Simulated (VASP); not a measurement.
# Sn5Ge (P4/mmm) in VASP: relaxation of cell and atoms with PBE

Aim: the relaxation of cell and atoms of Sn5Ge with PBE.

Everything below comes from runs of VASP 6.6.1. Logs are shortened: lines on timing, memory, paths and dates and some standing lists are left out, and cuts for length are marked.

**1. The cell of the first run**

Symmetry: P4/mmm, No. 123, tetragonal system. The conventional cell has a = 3.571 Å, b = 3.571 Å, c = 12.404 Å, α = 90.00°, β = 90.00°, γ = 90.00°. Sn (site symmetry 4/mmm) has 14 Sn at 3.30 to 4.36 Å within 4.4 Å. Within 4.3 Å of Sn (site symmetry 4mm) lie 13 Sn at 3.30 to 4.25 Å and 1 Ge at 4.08 Å. Sn (site symmetry 4mm) has 4 Ge at 3.13 Å and 9 Sn at 3.37 to 3.68 Å within 4.1 Å. Ge (site symmetry 4/mmm) has 10 Sn at 3.13 to 4.08 Å and 4 Ge at 3.57 Å within 4.1 Å.

**2. Relaxation of cell and atoms, PBE**

File INCAR:

```
SYSTEM = Sn5Ge
  PREC = Accurate
  ENCUT = 500
  EDIFF = 1E-7
  ISMEAR = 0
  SIGMA = 0.1
  LREAL = .FALSE.
  LASPH = .TRUE.
  NELM = 120
  ALGO = Normal
  ISIF = 3
  LWAVE = .FALSE.
  LCHARG = .FALSE.
  GGA = PE
  IBRION = 2
  NSW = 100
  EDIFFG = -0.01
  GGA_COMPAT = .FALSE.
  NELMIN = 4
```

File KPOINTS:

```
Automatic mesh
0
G
  10 10 4
  0 0 0
```

File POSCAR:

```
Sn5Ge
1.0
    3.5706875678      0.0000000000      0.0000000000
    0.0000000000      3.5706875678      0.0000000000
    0.0000000000      0.0000000000     12.4037517062
Sn Ge
5 1
Direct
    0.0000000000      0.0000000000      0.0000000000
    0.5000000000      0.5000000000      0.1712579264
    0.0000000000      0.0000000000      0.3515248141
    0.0000000000      0.0000000000      0.6484751859
    0.5000000000      0.5000000000      0.8287420736
    0.5000000000      0.5000000000      0.5000000000
```

Potentials or basis: VASP PAW PBE potentials, release 64 (Sn_d, Ge_d).

On the command line:

```
cat potpaw_PBE.64/Sn_d/POTCAR potpaw_PBE.64/Ge_d/POTCAR > POTCAR
mpirun -np 1 vasp_std > vasp.out
```

OUTCAR:

```text
SYSTEM = Sn5Ge
   PREC = Accurate
   ENCUT = 500
   EDIFF = 1E-7
   ISMEAR = 0
   LREAL = .FALSE.
   LASPH = .TRUE.
   NELM = 120
   ISIF = 3
   GGA = PE
   IBRION = 2
   NSW = 100
   EDIFFG = -0.01
   NELMIN = 4

 ion  position               nearest neighbor table
   1  0.000  0.000  0.000-   2 3.30   5 3.30   2 3.30   5 3.30   2 3.30   5 3.30   2 3.30   5 3.30

   2  0.500  0.500  0.171-   1 3.30   1 3.30   1 3.30   1 3.30   3 3.37   3 3.37   3 3.37   3 3.37

   3  0.000  0.000  0.352-   6 3.13   6 3.13   6 3.13   6 3.13   2 3.37   2 3.37   2 3.37   2 3.37
                             4 3.68
   4  0.000  0.000  0.648-   6 3.13   6 3.13   6 3.13   6 3.13   5 3.37   5 3.37   5 3.37   5 3.37
                             3 3.68
   5  0.500  0.500  0.829-   1 3.30   1 3.30   1 3.30   1 3.30   4 3.37   4 3.37   4 3.37   4 3.37

   6  0.500  0.500  0.500-   3 3.13   4 3.13   3 3.13   4 3.13   3 3.13   4 3.13   3 3.13   4 3.13

  LATTYP: Found a simple tetragonal cell.
 ALAT       =     3.5706875678
 C/A-ratio  =     3.4737712193

  Lattice vectors:

 A1 = (   3.5706875678,   0.0000000000,   0.0000000000)
 A2 = (   0.0000000000,   3.5706875678,   0.0000000000)
 A3 = (   0.0000000000,   0.0000000000,  12.4037517062)

Analysis of symmetry for initial positions (statically):
=====================================================================
 Subroutine PRICEL returns:
 Original cell was already a primitive cell.

 Routine SETGRP: Setting up the symmetry group for a
 simple tetragonal supercell.

 Subroutine GETGRP returns: Found 16 space group operations
 (whereof 16 operations were pure point group operations)
 out of a pool of 16 trial point group operations.

The static configuration has the point symmetry D_4h.

Analysis of symmetry for dynamics (positions and initial velocities):
=====================================================================
 Subroutine PRICEL returns:
 Original cell was already a primitive cell.

 Routine SETGRP: Setting up the symmetry group for a
 simple tetragonal supercell.

 Subroutine GETGRP returns: Found 16 space group operations
 (whereof 16 operations were pure point group operations)
 out of a pool of 16 trial point group operations.

The dynamic configuration has the point symmetry D_4h.

 Subroutine INISYM returns: Found 16 space group operations
 (whereof 16 operations are pure point group operations),
 and found     1 'primitive' translations

----------------------------------------------------------------------------------------

                                     Primitive cell

  volume of cell :     158.1455

  direct lattice vectors                    reciprocal lattice vectors
     3.570687568  0.000000000  0.000000000     0.280058107  0.000000000  0.000000000
     0.000000000  3.570687568  0.000000000     0.000000000  0.280058107  0.000000000
     0.000000000  0.000000000 12.403751706     0.000000000  0.000000000  0.080620769

  length of vectors
     3.570687568  3.570687568 12.403751706     0.280058107  0.280058107  0.080620769

  position of ions in fractional coordinates (direct lattice)
     0.000000000  0.000000000  0.000000000
     0.500000000  0.500000000  0.171257926
     0.000000000  0.000000000  0.351524814
     0.000000000  0.000000000  0.648475186
     0.500000000  0.500000000  0.828742074
     0.500000000  0.500000000  0.500000000

  ion indices of the primitive-cell ions
   primitive index   ion index
                 1           1
                 2           2
                 3           3
                 4           4
                 5           5
                 6           6

----------------------------------------------------------------------------------------

 KPOINTS: Automatic mesh

Automatic generation of k-mesh.
 Grid dimensions read from file:
 generate k-points for:   10   10    4

 Generating k-lattice:

  Cartesian coordinates                     Fractional coordinates (reciprocal lattice)
     0.028005811  0.000000000  0.000000000     0.100000000  0.000000000  0.000000000
     0.000000000  0.028005811  0.000000000     0.000000000  0.100000000  0.000000000
     0.000000000  0.000000000  0.020155192     0.000000000  0.000000000  0.250000000

  Length of vectors
     0.028005811  0.028005811  0.020155192

  Shift w.r.t. Gamma in fractional coordinates (k-lattice)
     0.000000000  0.000000000  0.000000000

 Subroutine IBZKPT returns following result:
 ===========================================

 Found     63 irreducible k-points:

 Following reciprocal coordinates:
            Coordinates               Weight
  0.000000  0.000000  0.000000      1.000000
  0.100000  0.000000  0.000000      4.000000
  0.200000  0.000000  0.000000      4.000000
  0.300000  0.000000  0.000000      4.000000
  0.400000  0.000000  0.000000      4.000000
  0.500000  0.000000  0.000000      2.000000
[... 16 lines left out ...]
  0.100000  0.000000  0.250000      8.000000
  0.200000  0.000000  0.250000      8.000000
 [... further k-points ...]
   k-points           NKPTS =     63   k-points in BZ     NKDIM =     63   number of bands    NBANDS=     50
   number of dos      NEDOS =    301   number of ions     NIONS =      6
   total plane-waves  NPLWV =  70560
   dimension x,y,z NGX =    28 NGY =   28 NGZ =   90
   dimension x,y,z NGXF=    56 NGYF=   56 NGZF=  180
   ions per type =               5   1
   NGX,Y,Z   is equivalent  to a cutoff of  13.04, 13.04, 12.06 a.u.
   NGXF,Y,Z  is equivalent  to a cutoff of  26.07, 26.07, 24.13 a.u.
 SYSTEM =  Sn5Ge
   PREC   = accura    normal or accurate (medium, high low for compatibility)
   ISTART =      0    job   : 0-new  1-cont  2-samecut
   ICHARG =      2    charge: 1-file 2-atom 10-const
   ISPIN  =      1    spin polarized calculation?
   LNONCOLLINEAR =      F non collinear calculations
   LSORBIT =      F    spin-orbit coupling
   LASPH  =      T    aspherical Exc in radial PAW
   ENCUT  =  500.0 eV  36.75 Ry    6.06 a.u.   6.51  6.51 22.61*2*pi/ulx,y,z
   NELM   =    120;   NELMIN=  4; NELMDL= -5     # of ELM steps
   EDIFF  = 0.1E-06   stopping-criterion for ELM
   LREAL  =      F    real-space projection
   EDIFFG = -.1E-01   stopping-criterion for IOM
   NSW    =    100    number of steps for IOM
   IBRION =      2    ionic relax: 0-MD 1-quasi-New 2-CG
   NFREE  =      1    steps in history (QN), initial steepest desc. (CG)
   ISIF   =      3    stress and relaxation
   ISYM   =      2    0-nonsym 1-usesym 2-fastsym
   POTIM  = 0.5000    time-step for ionic-motion
   TEBEG  =    0.0;   TEEND  =   0.0 temperature during run
   PSTRESS=    0.0 pullay stress
   NELECT =      84.0000    total number of electrons
   NUPDOWN=      -1.0000    fix difference up-down
   EMIN   =  10.00;   EMAX   =-10.00  energy-range for DOS
   EFERMI =   0.00;   METHOD = LEGACY
   ISMEAR =     0;   SIGMA  =   0.10  broadening in eV -4-tet -1-fermi 0-gaus
   EFERMI_NEDOS =   21; number of points for ismear=-14 and -15
   IALGO  =     38    algorithm
   IMIX   =      4    mixing-type and parameters
     AMIX     =   0.40;   BMIX     =  1.00
     AMIX_MAG =   1.60;   BMIX_MAG =  1.00
  volume/ion in A,a.u.               =      26.36       177.87
  Fermi-wavevector in a.u.,A,eV,Ry     =   1.325813  2.505424 23.916057  1.757781
  Thomas-Fermi vector in A             =   2.455246
   LORBIT       =      0    0 simple, 1 ext, 2 COOP (PROOUT), +10 PAW based schemes
   GGA     = PE    functional components
   LHFCALC =     F    Hartree Fock is set to
   AEXX    =    0.0000 exact exchange contribution
   IVDW    =     0    specifies the selected vdW correction
   LEPSILON=     F    determine dielectric tensor
   LRPA    =     F    only Hartree local field effects (RPA)
 conjugate gradient relaxation of ions
 non-spin polarized calculation
 Gauss-broadening in eV      SIGMA  =   0.10
  energy-cutoff  :      500.00
  volume of cell :      158.15
 maximum number of plane-waves:      4085
 NGX is ok and might be reduce to    28

--------------------------------------- Ionic step        1  -------------------------------------------

 number of electron      84.0000039 magnetization

 Free energy of the ion-electron system (eV)
  ---------------------------------------------------
  ext. energy  EPLUGINS =         0.00000000
  ---------------------------------------------------
  free energy    TOTEN  =       -23.07564542 eV

  energy without entropy =      -23.05459695  energy(sigma->0) =      -23.06512119

------------------------ aborting loop because EDIFF is reached ----------------------------------------

  FORCE on cell =-STRESS in cart. coord.  units (eV):
  Direction    XX          YY          ZZ          XY          YZ          ZX
  --------------------------------------------------------------------------------------
  -------------------------------------------------------------------------------------
  Total       -0.1313277     -0.1313277      0.2579899      0.0000000      0.0000000     -0.0000000
  in kB       -1.3304852     -1.3304852      2.6137046      0.0000000      0.0000000     -0.0000000
  external PRESSURE =      -0.0157553 kB  Pullay stress =       0.0000000 kB
[... 101 lines left out ...]
  FREE ENERGIE OF THE ION-ELECTRON SYSTEM (eV)
  ---------------------------------------------------
  free  energy   TOTEN  =       -23.0871263155 eV

  energy  without entropy=      -23.0679194516  energy(sigma->0) =      -23.07752288

[... ionic steps 4 to 17 ...]

--------------------------------------- Ionic step       18  -------------------------------------------

 number of electron      83.9999965 magnetization

------------------------ aborting loop because EDIFF is reached ----------------------------------------
[... 75 lines left out ...]
--------------------------------------- Ionic step       20  -------------------------------------------

 number of electron      83.9999965 magnetization

 Free energy of the ion-electron system (eV)
  ---------------------------------------------------
  ext. energy  EPLUGINS =         0.00000000
  ---------------------------------------------------
  free energy    TOTEN  =       -23.12492647 eV

  energy without entropy =      -23.11530733  energy(sigma->0) =      -23.12011690

 E-fermi :   7.7628     XC(G=0): -10.3745

 val. band max:        7.7564965881   @ k =   0.5000   0.1000   0.0000
 cond. band min:       7.7753047380   @ k =   0.2000   0.2000   0.2500
 fundamental gap:      0.0188081499
 Fermi energy:         7.7627983757

 k-point     1 :       0.0000    0.0000    0.0000
  band No.  band energies     occupation
      1     -17.0106      2.00000
      2     -16.9923      2.00000
      3     -16.9871      2.00000
      4     -16.9871      2.00000
      5     -16.9866      2.00000
      6     -13.9256      2.00000
[... 1261 lines left out ...]
     49      12.2681      0.00000
     50      12.8539      0.00000

 [... further k-points ...]

------------------------ aborting loop because EDIFF is reached ----------------------------------------

  FORCE on cell =-STRESS in cart. coord.  units (eV):
  Direction    XX          YY          ZZ          XY          YZ          ZX
  --------------------------------------------------------------------------------------
  -------------------------------------------------------------------------------------
  Total        0.0316189      0.0316189      0.0518737      0.0000000      0.0000000      0.0000000
  in kB        0.3200841      0.3200841      0.5251274      0.0000000      0.0000000      0.0000000
  external PRESSURE =       0.3884319 kB  Pullay stress =       0.0000000 kB
[... 21 lines left out ...]
  FREE ENERGIE OF THE ION-ELECTRON SYSTEM (eV)
  ---------------------------------------------------
  free  energy   TOTEN  =       -23.1249264743 eV

  energy  without entropy=      -23.1153073295  energy(sigma->0) =      -23.12011690

 reached required accuracy - stopping structural energy minimisation
```

Run time: 73 min. Hardware: 1 thread of Intel Xeon 6975P-C (Granite Rapids), shared host; peak memory 0.51 GiB.

What came out:

```yaml
Free_energy: -23.1249 eV
Relaxed_volume: 26.38 Å³/atom
Relaxed_cell: a = 3.466 Å, b = 3.466 Å, c = 13.176 Å, α = 90.00°, β = 90.00°, γ = 90.00°
Space_group_after_relaxing_to_0.1_Å: P4/mmm (No. 123)
Energy_gained_by_relaxing: 8.2 meV/atom
Ionic_steps: 20
Pressure_after_relaxing: 0.0 GPa
Largest_force_after_relaxing: 0.010 eV/Å
Band_gap_on_the_k_mesh: zero (bands 42 and 43 overlap by 3.93 eV)
```

Forces in eV/Å, atoms in the order of the input:
```
Sn   0.000  0.000  0.000
Sn   0.000  0.000 -0.010
Sn   0.000  0.000  0.009
Sn   0.000  0.000 -0.009
Sn   0.000  0.000  0.010
Ge   0.000  0.000  0.000
```

The path:
| step | energy change (eV) | largest force (eV/Å) | pressure (GPa) | volume (Å³) |
| --- | --- | --- | --- | --- |
| 1 | 0.0000 | 0.1179 | 0.00 | 158.15 |
| 2 | -0.0028 | 0.1092 | 0.02 | 158.14 |
| 3 | -0.0115 | 0.0812 | 0.09 | 158.11 |
| 4 | -0.0270 | 0.0431 | 0.15 | 158.03 |
| 5 | -0.0312 | 0.1666 | 0.35 | 157.77 |
| 6 | -0.0352 | 0.0774 | 0.22 | 157.90 |
| 7 | -0.0381 | 0.0876 | -0.24 | 159.38 |
| 8 | -0.0382 | 0.0893 | -0.28 | 159.52 |
| 9 | -0.0417 | 0.1010 | -0.19 | 159.29 |
| 10 | -0.0432 | 0.1070 | -0.11 | 159.06 |
| 11 | -0.0433 | 0.1074 | -0.10 | 159.03 |
| 12 | -0.0449 | 0.0954 | 0.04 | 158.51 |
| 13 | -0.0462 | 0.0726 | 0.32 | 157.59 |
| 14 | -0.0470 | 0.0605 | 0.26 | 157.74 |
| 15 | -0.0487 | 0.0246 | 0.09 | 158.17 |
| 16 | -0.0479 | 0.0460 | -0.23 | 159.04 |
| 17 | -0.0491 | 0.0175 | -0.03 | 158.47 |
| 18 | -0.0491 | 0.0157 | -0.01 | 158.43 |
| 19 | -0.0493 | 0.0112 | 0.03 | 158.31 |
| 20 | -0.0493 | 0.0096 | 0.04 | 158.27 |

Final structure:
```yaml
crystal:
  lattice:
    - [3.46575, 0.00000, 0.00000]
    - [0.00000, 3.46575, 0.00000]
    - [0.00000, 0.00000, 13.17642]
  atoms:
    - { symbol: Sn, position: [0.00000, 0.00000, 0.00000] }
    - { symbol: Sn, position: [0.50000, 0.50000, 0.17624] }
    - { symbol: Sn, position: [0.00000, 0.00000, 0.35544] }
    - { symbol: Sn, position: [0.00000, 0.00000, 0.64456] }
    - { symbol: Sn, position: [0.50000, 0.50000, 0.82376] }
    - { symbol: Ge, position: [0.50000, 0.50000, 0.50000] }
```

Caveat: spin-orbit coupling is left out, which moves the levels of the heavy elements.
